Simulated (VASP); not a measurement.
# Pb (Fm-3m) in VASP: a series of runs

The runs below take Pb through single point, with PBE.

All numbers are computed with VASP 6.6.1; they aren't measurements. Logs are shortened: lines on timing, memory, paths and dates and some standing lists are left out, and cuts for length are marked.

## Step 1: The cell of the first run

It takes space group Fm-3m (No. 225, cubic). Conventional cell: a = 5.081 Å, b = 5.081 Å, c = 5.081 Å, α = 90.00°, β = 90.00°, γ = 90.00°. Pb (site symmetry m-3m) has 12 Pb at 3.59 Å within 4.7 Å.

## Step 2: Single point, PBE

The input, INCAR:

```
SYSTEM = Pb
PREC = Accurate
ENCUT = 500
EDIFF = 1E-6
ISMEAR = -1
SIGMA = 0.1
LREAL = .False.
LASPH = .True.
NELM = 120
ALGO = Normal
ISIF = 2
LWAVE = .False.
LCHARG = .True.
GGA = PE
LELF = .True.
LVHAR = .True.
NBANDS = 13
GGA_COMPAT = .False.
```

The input, KPOINTS:

```
Automatic mesh
0
Gamma
  6 6 6
  0 0 0
```

The input, POSCAR:

```
Pb
1.0
    0.0000000000      2.5402850000      2.5402850000
    2.5402850000      0.0000000000      2.5402850000
    2.5402850000      2.5402850000      0.0000000000
Pb
1
Direct
    0.0000000000      0.0000000000      0.0000000000
```

Potentials or basis: VASP PAW PBE potentials, release 64 (Pb_d).

On the command line:

```sh
$ cat potpaw_PBE.64/Pb_d/POTCAR > POTCAR
$ mpirun -np 1 vasp_std > vasp.out
```

OUTCAR:

```text
SYSTEM = Pb
   PREC = Accurate
   ENCUT = 500
   EDIFF = 1E-6
   ISMEAR = -1
   LREAL = .False.
   LASPH = .True.
   NELM = 120
   ISIF = 2
   GGA = PE

 ion  position               nearest neighbor table
   1  0.000  0.000  0.000-

  LATTYP: Found a face centered cubic cell.
 ALAT       =     5.0805700000

  Lattice vectors:

 A1 = (   0.0000000000,   2.5402850000,   2.5402850000)
 A2 = (   2.5402850000,   0.0000000000,   2.5402850000)
 A3 = (   2.5402850000,   2.5402850000,   0.0000000000)

Analysis of symmetry for initial positions (statically):
=====================================================================
 Subroutine PRICEL returns:
 Original cell was already a primitive cell.

 Routine SETGRP: Setting up the symmetry group for a
 face centered cubic supercell.

 Subroutine GETGRP returns: Found 48 space group operations
 (whereof 48 operations were pure point group operations)
 out of a pool of 48 trial point group operations.

The static configuration has the point symmetry O_h .

Analysis of symmetry for dynamics (positions and initial velocities):
=====================================================================
 Subroutine PRICEL returns:
 Original cell was already a primitive cell.

 Routine SETGRP: Setting up the symmetry group for a
 face centered cubic supercell.

 Subroutine GETGRP returns: Found 48 space group operations
 (whereof 48 operations were pure point group operations)
 out of a pool of 48 trial point group operations.

The dynamic configuration has the point symmetry O_h .

 Subroutine INISYM returns: Found 48 space group operations
 (whereof 48 operations are pure point group operations),
 and found     1 'primitive' translations

----------------------------------------------------------------------------------------

                                     Primitive cell

  volume of cell :      32.7852

  direct lattice vectors                    reciprocal lattice vectors
     0.000000000  2.540285000  2.540285000    -0.196828309  0.196828309  0.196828309
     2.540285000  0.000000000  2.540285000     0.196828309 -0.196828309  0.196828309
     2.540285000  2.540285000  0.000000000     0.196828309  0.196828309 -0.196828309

  length of vectors
     3.592505499  3.592505499  3.592505499     0.340916631  0.340916631  0.340916631

  position of ions in fractional coordinates (direct lattice)
     0.000000000  0.000000000  0.000000000

  ion indices of the primitive-cell ions
   primitive index   ion index
                 1           1

----------------------------------------------------------------------------------------

 KPOINTS: Automatic mesh

Automatic generation of k-mesh.
 Grid dimensions read from file:
 generate k-points for:    6    6    6

 Generating k-lattice:

  Cartesian coordinates                     Fractional coordinates (reciprocal lattice)
    -0.032804718  0.032804718  0.032804718     0.166666667  0.000000000  0.000000000
     0.032804718 -0.032804718  0.032804718     0.000000000  0.166666667  0.000000000
     0.032804718  0.032804718 -0.032804718     0.000000000  0.000000000  0.166666667

  Length of vectors
     0.056819438  0.056819438  0.056819438

  Shift w.r.t. Gamma in fractional coordinates (k-lattice)
     0.000000000  0.000000000  0.000000000

 Subroutine IBZKPT returns following result:
 ===========================================

 Found     16 irreducible k-points:

 Following reciprocal coordinates:
            Coordinates               Weight
  0.000000  0.000000  0.000000      1.000000
  0.166667  0.000000  0.000000      8.000000
  0.333333  0.000000  0.000000      8.000000
  0.500000  0.000000  0.000000      4.000000
  0.166667  0.166667  0.000000      6.000000
  0.333333  0.166667  0.000000     24.000000
[... 8 lines left out ...]
 -0.333333  0.333333  0.166667     24.000000
 -0.333333  0.500000  0.166667     12.000000
   k-points           NKPTS =     16   k-points in BZ     NKDIM =     16   number of bands    NBANDS=     13
   number of dos      NEDOS =    301   number of ions     NIONS =      1
   total plane-waves  NPLWV =  21952
   dimension x,y,z NGX =    28 NGY =   28 NGZ =   28
   dimension x,y,z NGXF=    56 NGYF=   56 NGZF=   56
   ions per type =               1
   NGX,Y,Z   is equivalent  to a cutoff of  12.96, 12.96, 12.96 a.u.
   NGXF,Y,Z  is equivalent  to a cutoff of  25.91, 25.91, 25.91 a.u.
 SYSTEM =  Pb
   PREC   = accura    normal or accurate (medium, high low for compatibility)
   ISTART =      0    job   : 0-new  1-cont  2-samecut
   ICHARG =      2    charge: 1-file 2-atom 10-const
   ISPIN  =      1    spin polarized calculation?
   LNONCOLLINEAR =      F non collinear calculations
   LSORBIT =      F    spin-orbit coupling
   LASPH  =      T    aspherical Exc in radial PAW
   ENCUT  =  500.0 eV  36.75 Ry    6.06 a.u.   6.55  6.55  6.55*2*pi/ulx,y,z
   NELM   =    120;   NELMIN=  2; NELMDL= -5     # of ELM steps
   EDIFF  = 0.1E-05   stopping-criterion for ELM
   LREAL  =      F    real-space projection
   EDIFFG = 0.1E-04   stopping-criterion for IOM
   NSW    =      0    number of steps for IOM
   IBRION =     -1    ionic relax: 0-MD 1-quasi-New 2-CG
   NFREE  =      0    steps in history (QN), initial steepest desc. (CG)
   ISIF   =      2    stress and relaxation
   ISYM   =      2    0-nonsym 1-usesym 2-fastsym
   POTIM  = 0.5000    time-step for ionic-motion
   TEBEG  =    0.0;   TEEND  =   0.0 temperature during run
   PSTRESS=    0.0 pullay stress
   NELECT =      14.0000    total number of electrons
   NUPDOWN=      -1.0000    fix difference up-down
   EMIN   =  10.00;   EMAX   =-10.00  energy-range for DOS
   EFERMI =   0.00;   METHOD = LEGACY
   ISMEAR =    -1;   SIGMA  =   0.10  broadening in eV -4-tet -1-fermi 0-gaus
   EFERMI_NEDOS =   21; number of points for ismear=-14 and -15
   IALGO  =     38    algorithm
   IMIX   =      4    mixing-type and parameters
     AMIX     =   0.40;   BMIX     =  1.00
     AMIX_MAG =   1.60;   BMIX_MAG =  1.00
  volume/ion in A,a.u.               =      32.79       221.25
  Fermi-wavevector in a.u.,A,eV,Ry     =   1.232797  2.329649 20.677993  1.519790
  Thomas-Fermi vector in A             =   2.367553
   LORBIT       =      0    0 simple, 1 ext, 2 COOP (PROOUT), +10 PAW based schemes
   GGA     = PE    functional components
   LHFCALC =     F    Hartree Fock is set to
   AEXX    =    0.0000 exact exchange contribution
   IVDW    =     0    specifies the selected vdW correction
   LEPSILON=     F    determine dielectric tensor
   LRPA    =     F    only Hartree local field effects (RPA)
 non-spin polarized calculation
  energy-cutoff  :      500.00
  volume of cell :       32.79
 maximum number of plane-waves:       869
 NGX is ok and might be reduce to    28

 number of electron      14.0000002 magnetization

 Free energy of the ion-electron system (eV)
  ---------------------------------------------------
  ext. energy  EPLUGINS =         0.00000000
  ---------------------------------------------------
  free energy    TOTEN  =        -3.49509598 eV

  energy without entropy =       -3.45612521  energy(sigma->0) =       -3.47561059

 E-fermi :   6.5486     XC(G=0):  -9.8074

 val. band max:        6.5479194794   @ k =   0.3333   0.1667   0.0000
 cond. band min:       6.9155127680   @ k =   0.5000   0.3333   0.0000
 fundamental gap:      0.3675932886
 Fermi energy:         6.5486303677

 k-point     1 :       0.0000    0.0000    0.0000
  band No.  band energies     occupation
      1     -10.5585      2.00000
      2     -10.5585      2.00000
      3     -10.5585      2.00000
      4     -10.4507      2.00000
      5     -10.4507      2.00000
      6      -4.7998      2.00000
      7      13.2640      0.00000
      8      13.2640      0.00000
      9      13.2640      0.00000
     10      16.1466      0.00000
     11      16.8146      0.00000
     12      18.3747      0.00000
     13      18.3747      0.00000

 k-point     2 :       0.1667    0.0000    0.0000
  band No.  band energies     occupation
      1     -10.5587      2.00000
      2     -10.5352      2.00000
      3     -10.5352      2.00000
      4     -10.4455      2.00000
      5     -10.4455      2.00000
      6      -4.3093      2.00000
      7       9.4444      0.00000
      8      12.7486      0.00000
      9      12.7486      0.00000
     10      15.3430      0.00000
     11      18.6929      0.00000
     12      18.8490      0.00000
     13      19.0032      0.00000

 k-point     3 :       0.3333    0.0000    0.0000
  band No.  band energies     occupation
      1     -10.5660      2.00000
      2     -10.5384      2.00000
      3     -10.5384      2.00000
      4     -10.3840      2.00000
      5     -10.3840      2.00000
      6      -2.9091      2.00000
      7       4.9800      2.00000
      8      11.9476      0.00000
      9      11.9476      0.00000
     10      15.0011      0.00000
     11      16.6719      0.00000
     12      17.7015      0.00000
     13      17.7015      0.00000
[... 177 lines left out ...]
 k-point    15 :      -0.3333    0.3333    0.1667
  band No.  band energies     occupation
      1     -10.5597      2.00000
      2     -10.5250      2.00000
      3     -10.4537      2.00000
      4     -10.4257      2.00000
      5     -10.3400      2.00000
      6      -0.7367      2.00000
      7       4.0750      2.00000
      8       6.4495      1.45863
      9       8.4005      0.00000
     10      15.4553      0.00000
     11      17.2743      0.00000
     12      20.0597      0.00000
     13      20.1154      0.00000

 k-point    16 :      -0.3333    0.5000    0.1667
  band No.  band energies     occupation
      1     -10.5978      2.00000
      2     -10.5668      2.00000
      3     -10.4127      2.00000
      4     -10.3923      2.00000
      5     -10.3136      2.00000
      6      -0.3111      2.00000
      7       4.2780      2.00000
      8       6.4347      1.51518
      9       7.0682      0.01102
     10      14.8050      0.00000
     11      15.7791      0.00000
     12      20.7719      0.00000
     13      20.9021      0.00000

------------------------ aborting loop because EDIFF is reached ----------------------------------------

  FORCE on cell =-STRESS in cart. coord.  units (eV):
  Direction    XX          YY          ZZ          XY          YZ          ZX
  --------------------------------------------------------------------------------------
  -------------------------------------------------------------------------------------
  Total        0.0157593      0.0157593      0.0157593     -0.0000000      0.0000000      0.0000000
  in kB        0.7701388      0.7701388      0.7701388     -0.0000000      0.0000000      0.0000000
  external PRESSURE =       0.7701388 kB  Pullay stress =       0.0000000 kB

 VOLUME and BASIS-vectors are now :
 -----------------------------------------------------------------------------
  energy-cutoff  :      500.00
  volume of cell :       32.79
      direct lattice vectors                 reciprocal lattice vectors
     0.000000000  2.540285000  2.540285000    -0.196828309  0.196828309  0.196828309
     2.540285000  0.000000000  2.540285000     0.196828309 -0.196828309  0.196828309
     2.540285000  2.540285000  0.000000000     0.196828309  0.196828309 -0.196828309

 POSITION                                       TOTAL-FORCE (eV/Angst)
 -----------------------------------------------------------------------------------
      0.00000      0.00000      0.00000        -0.000000     -0.000000      0.000000
 -----------------------------------------------------------------------------------
    total drift:                               -0.000000     -0.000000     -0.000000

  FREE ENERGIE OF THE ION-ELECTRON SYSTEM (eV)
  ---------------------------------------------------
  free  energy   TOTEN  =        -3.4950959773 eV

  energy  without entropy=       -3.4561252071  energy(sigma->0) =       -3.47561059
```

Wall time 14 s (1 thread of Intel Xeon (Emerald Rapids), shared host); peak memory 0.15 GiB.

What came out:

```
Free energy            : -3.4951 eV
Pressure               : 0.1 GPa
Band gap on the k mesh : zero (bands 7 and 8 overlap by 8.20 eV)
```

Levels at points of the mesh, in eV from the Fermi level:
| k point | band 3 | band 4 | band 5 | band 6 | band 7 | band 8 | band 9 | band 10 | band 11 | band 12 |
| --- | --- | --- | --- | --- | --- | --- | --- | --- | --- | --- |
| (0.00, 0.00, 0.00) | -17.11 | -17.00 | -17.00 | -11.35 | 6.72 | 6.72 | 6.72 | 9.60 | 10.27 | 11.83 |
| (0.50, 0.00, 0.00) | -17.10 | -16.89 | -16.89 | -8.16 | -3.93 | 5.06 | 5.06 | 8.70 | 9.08 | 10.65 |
| (0.50, 0.50, 0.00) | -16.90 | -16.86 | -16.86 | -6.93 | -3.07 | 1.86 | 1.86 | 5.06 | 6.31 | 17.72 |

Caveat: spin-orbit coupling is left out, which moves the levels of the heavy elements.

## Step 3: Single point, PBE

The input, INCAR:

```
SYSTEM = Pb
  PREC = Accurate
  ENCUT = 500
  EDIFF = 1E-6
  ISMEAR = -1
  SIGMA = 0.025
  LREAL = .FALSE.
  LASPH = .TRUE.
  NELM = 120
  ALGO = Normal
  ISIF = 2
  LWAVE = .FALSE.
  LCHARG = .TRUE.
  GGA = PE
  LELF = .TRUE.
  LVHAR = .TRUE.
  ISYM = 0
  NBANDS = 13
  GGA_COMPAT = .FALSE.
```

The input, KPOINTS:

```
Automatic mesh
0
Gamma
  6 6 6
  0.5 0.5 0.5
```

POSCAR is that of step 2.

Potentials or basis: VASP PAW PBE potentials, release 64 (Pb_d).

On the command line:

```sh
$ cat potpaw_PBE.64/Pb_d/POTCAR > POTCAR
$ mpirun -np 1 vasp_std > vasp.out
```

OUTCAR:

```text
SYSTEM = Pb
   PREC = Accurate
   ENCUT = 500
   EDIFF = 1E-6
   ISMEAR = -1
   LREAL = .FALSE.
   LASPH = .TRUE.
   NELM = 120
   ISIF = 2
   GGA = PE
   ISYM = 0

 ion  position               nearest neighbor table
   1  0.000  0.000  0.000-

IMPORTANT INFORMATION: All symmetrisations will be switched off!
NOSYMM: (Re-)initialisation of all symmetry stuff for point group C_1.

[... 531 lines left out ...]
 [... further k-points ...]

------------------------ aborting loop because EDIFF is reached ----------------------------------------

  FORCE on cell =-STRESS in cart. coord.  units (eV):
  Direction    XX          YY          ZZ          XY          YZ          ZX
  --------------------------------------------------------------------------------------
  -------------------------------------------------------------------------------------
  Total       -0.1981547     -0.1981587     -0.1981577      0.0000021     -0.0000048     -0.0000011
  in kB       -9.6836171     -9.6838110     -9.6837620      0.0001028     -0.0002325     -0.0000532
  external PRESSURE =      -9.6837300 kB  Pullay stress =       0.0000000 kB

 VOLUME and BASIS-vectors are now :
 -----------------------------------------------------------------------------
  energy-cutoff  :      500.00
  volume of cell :       32.79
      direct lattice vectors                 reciprocal lattice vectors
     0.000000000  2.540285000  2.540285000    -0.196828309  0.196828309  0.196828309
     2.540285000  0.000000000  2.540285000     0.196828309 -0.196828309  0.196828309
     2.540285000  2.540285000  0.000000000     0.196828309  0.196828309 -0.196828309

 POSITION                                       TOTAL-FORCE (eV/Angst)
 -----------------------------------------------------------------------------------
      0.00000      0.00000      0.00000         0.000002     -0.000000     -0.000003
 -----------------------------------------------------------------------------------
    total drift:                                0.000002     -0.000000     -0.000003

  FREE ENERGIE OF THE ION-ELECTRON SYSTEM (eV)
  ---------------------------------------------------
  free  energy   TOTEN  =        -3.5677740599 eV

  energy  without entropy=       -3.5650738168  energy(sigma->0) =       -3.56642394
```

OSZICAR:

```text
N       E                     dE             d eps       ncg     rms          rms(c)
DAV:   1     0.106690906249E+03    0.10669E+03   -0.69339E+03 11422   0.119E+03
DAV:   2     0.165036700225E+01   -0.10504E+03   -0.10182E+03 11737   0.304E+02
DAV:   3    -0.345065376310E+01   -0.51010E+01   -0.50821E+01 14048   0.730E+01
DAV:   4    -0.357120215542E+01   -0.12055E+00   -0.12050E+00 13995   0.122E+01
DAV:   5    -0.357665648280E+01   -0.54543E-02   -0.54541E-02 15671   0.237E+00    0.464E-01
DAV:   6    -0.356921821548E+01    0.74383E-02   -0.11997E-02 14719   0.183E+00    0.242E-01
DAV:   7    -0.356774229201E+01    0.14759E-02   -0.53314E-03 14797   0.115E+00    0.912E-02
DAV:   8    -0.356777582192E+01   -0.33530E-04   -0.42777E-04 14265   0.331E-01    0.108E-02
DAV:   9    -0.356777425326E+01    0.15687E-05   -0.11898E-05 15356   0.579E-02    0.475E-03
DAV:  10    -0.356777405986E+01    0.19340E-06   -0.14262E-06 13109   0.135E-02
   1 F= -.35677741E+01 E0= -.35664239E+01  d E =-.270024E-02
```

stdout:

```text
POSCAR found type information on POSCAR Pb
 POSCAR found :  1 types and       1 ions
 scaLAPACK will be used
 LDA part: xc-table for (Slater+PW92), standard interpolation
 POSCAR, INCAR and KPOINTS ok, starting setup
 FFT: planning ... GRIDC
 FFT: planning ... GRID_SOFT
 FFT: planning ... GRID
 WAVECAR not read
 entering main loop
```

Wall time 3.6 min (1 thread of Intel Xeon 8481C, shared host); peak memory 0.29 GiB.

Results:

| Property | Result |
| --- | --- |
| Free energy | -3.5678 eV |
| Pressure | -1.0 GPa |
| Band gap on the k mesh | zero (bands 7 and 8 overlap by 6.12 eV) |

Caveat: spin-orbit coupling is left out, which moves the levels of the heavy elements.

The gap in the log of VASP goes by the Fermi energy; the results here count the filled bands.